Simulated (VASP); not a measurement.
# CaS2 (C2/m) in VASP: further runs

Runs on CaS2. Level: PBE. Tasks: single point, relaxation of cell and atoms.

Program: VASP 6.6.1. These are calculated values, not measurements. Logs are shortened: lines on timing, memory, paths and dates and some standing lists are left out, and cuts for length are marked.

**1. The cell of the first run**

Symmetry: C2/m, No. 12, monoclinic system. Conventional cell: a = 4.705 Å, b = 4.705 Å, c = 4.543 Å, α = 90.00°, β = 105.01°, γ = 90.00°. Ca (site symmetry 2/m) has 8 S at 2.56 to 3.05 Å and 4 Ca at 3.33 Å within 3.4 Å. S (site symmetry -1) has 4 S at 2.35 Å and 4 Ca at 2.56 to 3.05 Å within 3.1 Å.

**2. Single point, PBE**

INCAR reads:

```
SYSTEM = CaS2
ALGO     = Normal         ! electronic algorithm
EDIFF    = 1E-6           ! SCF threshold, eV
ENCUT    = 520            ! plane-wave cutoff, eV
GGA      = PE             ! functional
ISIF     = 2              ! what is computed and relaxed
ISMEAR   = 0              ! smearing method
LASPH    = .TRUE.         ! aspherical terms in the spheres
LCHARG   = .FALSE.        ! write CHGCAR
LREAL    = .FALSE.        ! projectors in reciprocal space
LWAVE    = .FALSE.        ! write WAVECAR
NBANDS   = 18             ! bands
NELM     = 80             ! most SCF steps
PREC     = Accurate       ! precision mode
SIGMA    = 0.1            ! smearing width, eV
```

KPOINTS reads:

```
k-points
0
G
  6 6 4
  0 0 0
```

POSCAR reads:

```
CaS2
1.0
    2.3526667500     -2.3526667500      0.0000000000
    2.3526667500      2.3526667500      0.0000000000
   -1.1763333700      0.0000000000      4.3880126400
Ca S
1 2
Direct
    0.5000000000      0.5000000000      0.5000000000
    0.0000000000      0.5000000000      0.0000000000
    0.5000000000      0.0000000000      0.0000000000
```

Potentials or basis: VASP PAW PBE potentials, release 64 (Ca_sv, S).

On the command line:

```bash
$ cat potpaw_PBE.64/Ca_sv/POTCAR potpaw_PBE.64/S/POTCAR > POTCAR
$ mpirun -np 1 vasp_std > vasp.out
```

OUTCAR:

```text
SYSTEM = CaS2
   EDIFF = 1E-6
   ENCUT = 520
   GGA = PE
   ISIF = 2
   ISMEAR = 0
   LASPH = .TRUE.
   LREAL = .FALSE.
   NELM = 80
   PREC = Accurate

 ion  position               nearest neighbor table
   1  0.500  0.500  0.500-   2 2.56   3 2.56   3 2.56   2 2.56
   2  0.000  0.500  0.000-   3 2.35   3 2.35   3 2.35   3 2.35   1 2.56   1 2.56
   3  0.500  0.000  0.000-   2 2.35   2 2.35   2 2.35   2 2.35   1 2.56   1 2.56

  LATTYP: Found a base centered monoclinic cell.
 ALAT       =     4.7053335000
 B/A-ratio  =     1.0000000000
 C/A-ratio  =     0.9654899590
 COS(beta)  =    -0.2589358870

  Lattice vectors:

 A1 = (   2.3526667500,  -2.3526667500,   0.0000000000)
 A2 = (   2.3526667500,   2.3526667500,   0.0000000000)
 A3 = (  -1.1763333700,   0.0000000000,   4.3880126400)

Analysis of symmetry for initial positions (statically):
=====================================================================
 Subroutine PRICEL returns:
 Original cell was already a primitive cell.

 Routine SETGRP: Setting up the symmetry group for a
 base centered monoclinic supercell.

 Subroutine GETGRP returns: Found  4 space group operations
 (whereof  4 operations were pure point group operations)
 out of a pool of  4 trial point group operations.

The static configuration has the point symmetry C_2h.

Analysis of symmetry for dynamics (positions and initial velocities):
=====================================================================
 Subroutine PRICEL returns:
 Original cell was already a primitive cell.

 Routine SETGRP: Setting up the symmetry group for a
 base centered monoclinic supercell.

 Subroutine GETGRP returns: Found  4 space group operations
 (whereof  4 operations were pure point group operations)
 out of a pool of  4 trial point group operations.

The dynamic configuration has the point symmetry C_2h.

 Subroutine INISYM returns: Found  4 space group operations
 (whereof  4 operations are pure point group operations),
 and found     1 'primitive' translations

----------------------------------------------------------------------------------------

                                     Primitive cell

  volume of cell :      48.5757

  direct lattice vectors                    reciprocal lattice vectors
     2.352666750 -2.352666750  0.000000000     0.212524787 -0.212524787  0.056973400
     2.352666750  2.352666750  0.000000000     0.212524787  0.212524787  0.056973400
    -1.176333370  0.000000000  4.388012640     0.000000000  0.000000000  0.227893601

  length of vectors
     3.327173226  3.327173226  4.542952248     0.305907729  0.305907729  0.227893601
[... 80 lines left out ...]
   LASPH  =      T    aspherical Exc in radial PAW
   ENCUT  =  520.0 eV  38.22 Ry    6.18 a.u.   6.19  6.19  8.45*2*pi/ulx,y,z
   NELM   =     80;   NELMIN=  2; NELMDL= -5     # of ELM steps
   EDIFF  = 0.1E-05   stopping-criterion for ELM
   LREAL  =      F    real-space projection
   EDIFFG = 0.1E-04   stopping-criterion for IOM
   NSW    =      0    number of steps for IOM
   IBRION =     -1    ionic relax: 0-MD 1-quasi-New 2-CG
   NFREE  =      0    steps in history (QN), initial steepest desc. (CG)
   ISIF   =      2    stress and relaxation
   ISYM   =      2    0-nonsym 1-usesym 2-fastsym
   POTIM  = 0.5000    time-step for ionic-motion
   TEBEG  =    0.0;   TEEND  =   0.0 temperature during run
   PSTRESS=    0.0 pullay stress
   NELECT =      22.0000    total number of electrons
   NUPDOWN=      -1.0000    fix difference up-down
   EMIN   =  10.00;   EMAX   =-10.00  energy-range for DOS
   EFERMI =   0.00;   METHOD = LEGACY
   ISMEAR =     0;   SIGMA  =   0.10  broadening in eV -4-tet -1-fermi 0-gaus
   EFERMI_NEDOS =   21; number of points for ismear=-14 and -15
   IALGO  =     38    algorithm
   IMIX   =      4    mixing-type and parameters
     AMIX     =   0.40;   BMIX     =  1.00
     AMIX_MAG =   1.60;   BMIX_MAG =  1.00
  volume/ion in A,a.u.               =      16.19       109.27
  Fermi-wavevector in a.u.,A,eV,Ry     =   1.257215  2.375792 21.505220  1.580589
  Thomas-Fermi vector in A             =   2.390885
   LORBIT       =      0    0 simple, 1 ext, 2 COOP (PROOUT), +10 PAW based schemes
   GGA     = PE    functional components
   LHFCALC =     F    Hartree Fock is set to
   AEXX    =    0.0000 exact exchange contribution
   IVDW    =     0    specifies the selected vdW correction
   LEPSILON=     F    determine dielectric tensor
   LRPA    =     F    only Hartree local field effects (RPA)
 non-spin polarized calculation
 Gauss-broadening in eV      SIGMA  =   0.10
  energy-cutoff  :      520.00
  volume of cell :       48.58
 maximum number of plane-waves:      1325
 NGX is ok and might be reduce to    28
   NGX = 13   NGY = 13   NGZ = 17

 number of electron      22.0000004 magnetization

 Free energy of the ion-electron system (eV)
  ---------------------------------------------------
  ext. energy  EPLUGINS =         0.00000000
  ---------------------------------------------------
  free energy    TOTEN  =       -10.31697212 eV

  energy without entropy =      -10.31202876  energy(sigma->0) =      -10.31450044

 E-fermi :   8.8434     XC(G=0): -10.8635

 val. band max:        8.7921695567   @ k =   0.1667   0.0000   0.2500
 cond. band min:       8.8493548626   @ k =  -0.1667  -0.3333   0.2500
 fundamental gap:      0.0571853059
 Fermi energy:         8.8433922579

 k-point     1 :       0.0000    0.0000    0.0000
  band No.  band energies     occupation
      1     -32.3794      2.00000
      2     -13.6837      2.00000
      3     -13.3539      2.00000
      4     -13.3123      2.00000
      5      -9.8862      2.00000
      6      -1.0078      2.00000
[... 481 lines left out ...]
      5      -8.8813      2.00000
      6      -2.9568      2.00000
[... 10 lines left out ...]
     17      12.7990      0.00000
     18      13.7901      0.00000

 [... further k-points ...]
[... 5 lines left out ...]
  --------------------------------------------------------------------------------------
  -------------------------------------------------------------------------------------
  Total       10.3215408     12.0881940      6.1098253      0.0000000      0.0000000      3.4326355
  in kB      340.4367397    398.7064949    201.5211717      0.0000000      0.0000000    113.2190700
  external PRESSURE =     313.5548021 kB  Pullay stress =       0.0000000 kB

 VOLUME and BASIS-vectors are now :
 -----------------------------------------------------------------------------
  energy-cutoff  :      520.00
  volume of cell :       48.58
      direct lattice vectors                 reciprocal lattice vectors
     2.352666750 -2.352666750  0.000000000     0.212524787 -0.212524787  0.056973400
     2.352666750  2.352666750  0.000000000     0.212524787  0.212524787  0.056973400
    -1.176333370  0.000000000  4.388012640     0.000000000  0.000000000  0.227893601

 POSITION                                       TOTAL-FORCE (eV/Angst)
 -----------------------------------------------------------------------------------
      1.76450      0.00000      2.19401         0.000000      0.000000      0.000000
      1.17633      1.17633      0.00000         0.000000     -0.000000      0.000000
      1.17633     -1.17633      0.00000        -0.000000     -0.000000      0.000000
 -----------------------------------------------------------------------------------
    total drift:                                0.000000      0.000000      0.000000

  FREE ENERGIE OF THE ION-ELECTRON SYSTEM (eV)
  ---------------------------------------------------
  free  energy   TOTEN  =       -10.3169721196 eV

  energy  without entropy=      -10.3120287611  energy(sigma->0) =      -10.31450044
```

OSZICAR:

```text
N       E                     dE             d eps       ncg     rms          rms(c)
DAV:   1     0.165670708966E+03    0.16567E+03   -0.11063E+04  1692   0.117E+03
DAV:   2    -0.172923941294E+00   -0.16584E+03   -0.16147E+03  1950   0.302E+02
DAV:   3    -0.103952074444E+02   -0.10222E+02   -0.10039E+02  2986   0.647E+01
DAV:   4    -0.106030212095E+02   -0.20781E+00   -0.20742E+00  2274   0.775E+00
DAV:   5    -0.106077470134E+02   -0.47258E-02   -0.47246E-02  2544   0.103E+00    0.191E+01
DAV:   6    -0.103827996736E+02    0.22495E+00   -0.23272E-01  2216   0.366E+00    0.122E+01
DAV:   7    -0.103229136710E+02    0.59886E-01   -0.30540E-01  2126   0.380E+00    0.628E-01
DAV:   8    -0.103176308710E+02    0.52828E-02   -0.22231E-02  1928   0.108E+00    0.346E-01
DAV:   9    -0.103168969611E+02    0.73391E-03   -0.31287E-03  2212   0.364E-01    0.156E-01
DAV:  10    -0.103169600654E+02   -0.63104E-04   -0.19981E-04  2138   0.107E-01    0.378E-02
DAV:  11    -0.103169716377E+02   -0.11572E-04   -0.18006E-05  2240   0.313E-02    0.388E-03
DAV:  12    -0.103169721196E+02   -0.48187E-06   -0.94790E-07  1444   0.722E-03
   1 F= -.10316972E+02 E0= -.10314500E+02  d E =-.494336E-02
```

stdout:

```text
POSCAR found type information on POSCAR CaS
 POSCAR found :  2 types and       3 ions
 scaLAPACK will be used
 LDA part: xc-table for (Slater+PW92), standard interpolation
 POSCAR, INCAR and KPOINTS ok, starting setup
 FFT: planning ... GRIDC
 FFT: planning ... GRID_SOFT
 FFT: planning ... GRID
 WAVECAR not read
 entering main loop
```

It took 14 s on 1 thread of Intel Xeon 6975P-C (Granite Rapids), shared host; peak memory 0.19 GiB.

Results:

```
Free energy            : -10.3170 eV
Pressure               : 31.4 GPa
Band gap on the k mesh : zero (bands 11 and 12 overlap by 3.80 eV)
```

Stress tensor (GPa, compression positive):
```
34.04  0.00 11.32
 0.00 39.87  0.00
11.32  0.00 20.15
```

Caveat: the cell stands under pressure.

**3. Relaxation of cell and atoms, PBE**

INCAR reads:

```
  PREC = Accurate
  ENCUT = 600
  EDIFF = 1E-6
  ISMEAR = 0
  SIGMA = 0.1
  LREAL = F
  LASPH = T
  NELM = 100
  ALGO = Normal
  ISIF = 3
  LWAVE = F
  LCHARG = F
  GGA = PE
  IBRION = 2
  NSW = 90
  EDIFFG = -0.04
```

KPOINTS reads:

```
regular mesh
0
Gamma
  6 6 4
```

POSCAR is that of step 2.

Potentials or basis: VASP PAW PBE potentials, release 64 (Ca_sv, S).

On the command line:

```bash
$ cat potpaw_PBE.64/Ca_sv/POTCAR potpaw_PBE.64/S/POTCAR > POTCAR
$ mpirun -np 1 vasp_std > vasp.out
```

It took 4.8 min on 1 thread of Intel Xeon 6975P-C (Granite Rapids), shared host; peak memory 0.21 GiB.

It converged, with:

```
Free energy                           : -13.7648 eV
Relaxed volume                        : 22.75 Å³/atom
Relaxed cell                          : a = 4.353 Å, b = 4.353 Å, c = 3.857 Å, α = 90.00°, β = 90.00°, γ = 110.96°
Space group after relaxing (to 0.1 Å) : Cmmm (No. 65)
Energy gained by relaxing             : 1149.1 meV/atom
Ionic steps                           : 31
Pressure after relaxing               : 0.0 GPa
Band gap on the k mesh                : zero (bands 11 and 12 overlap by 1.58 eV)
```

Stress tensor (GPa, compression positive):
```
-0.08  0.00 -0.06
 0.00 -0.12  0.00
-0.06  0.00  0.20
```

The path:
```
step  energy change (eV)  largest force (eV/Å)  pressure (GPa)  volume (Å³)
   1              0.0000                0.0000           31.40        48.58
   2             -1.9817                0.0000           -3.48        74.16
   3             -1.9872                0.0000           -2.38        72.19
   4             -2.6119                0.0000           -2.29        72.61
   5             -2.7019                0.0000           -2.01        72.49
   6             -2.7160                0.0000           -1.79        72.38
   7             -2.8104                0.0000           -0.36        69.37
   8             -2.8508                0.0000            1.45        66.66
   9             -2.8519                0.0000            1.99        65.98
  10             -2.8951                0.0000            0.39        67.46
  11             -2.8959                0.0000            0.19        67.70
  12             -2.9301                0.0000           -0.57        68.54
  13             -3.1727                0.0000           -2.35        70.66
  14             -2.5460                0.0000            1.11        72.75
  15             -3.2486                0.0000           -2.56        71.37
  16             -3.2525                0.0000           -2.53        71.52
  17             -3.2609                0.0000           -2.46        71.57
  18             -3.2681                0.0000           -2.25        71.65
  19             -3.2814                0.0000           -2.13        71.45
  20             -3.3178                0.0000           -1.74        70.82
  21             -3.3746                0.0000           -0.89        69.55
  22             -3.4199                0.0000            1.16        66.98
  23             -3.4260                0.0000            0.81        67.36
  24             -3.4362                0.0000           -0.21        68.53
  25             -3.4371                0.0000           -0.55        68.97
  26             -3.4408                0.0000           -0.40        68.78
  27             -3.4439                0.0000           -0.09        68.46
  28             -3.4441                0.0000            0.02        68.35
  29             -3.4461                0.0000            0.06        68.24
  30             -3.4468                0.0000            0.11        68.11
  31             -3.4472                0.0000            0.00        68.24
```

Final structure:
```
Ca S
1.0
     2.43370   -3.58665    0.40268
     2.43370    3.58665    0.40268
    -0.62993    0.00000    3.80476
Ca S
1 2
Direct
  0.50000 0.50000 0.50000
  0.00000 0.50000 0.00000
  0.50000 0.00000 0.00000
```

Levels at points of the mesh, in eV from the Fermi level:
| k point | band 8 | band 9 | band 10 | band 11 | band 12 | band 13 | band 14 | band 15 |
| --- | --- | --- | --- | --- | --- | --- | --- | --- |
| (0.00, 0.00, 0.00) | -2.35 | -1.76 | -1.27 | 0.43 | 1.69 | 2.95 | 3.89 | 4.01 |
| (0.50, 0.00, 0.00) | -2.22 | -1.78 | -1.19 | -0.98 | -0.78 | 3.58 | 4.36 | 4.63 |
| (0.50, 0.50, 0.00) | -4.67 | -2.62 | -0.29 | 0.29 | 4.33 | 5.02 | 5.04 | 5.20 |
| (0.00, 0.00, 0.50) | -4.66 | -1.97 | -1.74 | -1.54 | 4.50 | 5.03 | 5.36 | 5.53 |
| (0.50, 0.00, 0.50) | -2.86 | -2.61 | -1.92 | -0.65 | -0.62 | 4.73 | 4.84 | 5.10 |
| (0.50, 0.50, 0.50) | -3.92 | -3.66 | -1.13 | 0.80 | 2.31 | 4.15 | 4.88 | 4.89 |

Caveat: the volume moved by over 15 % at a fixed basis, so the end points are rough.
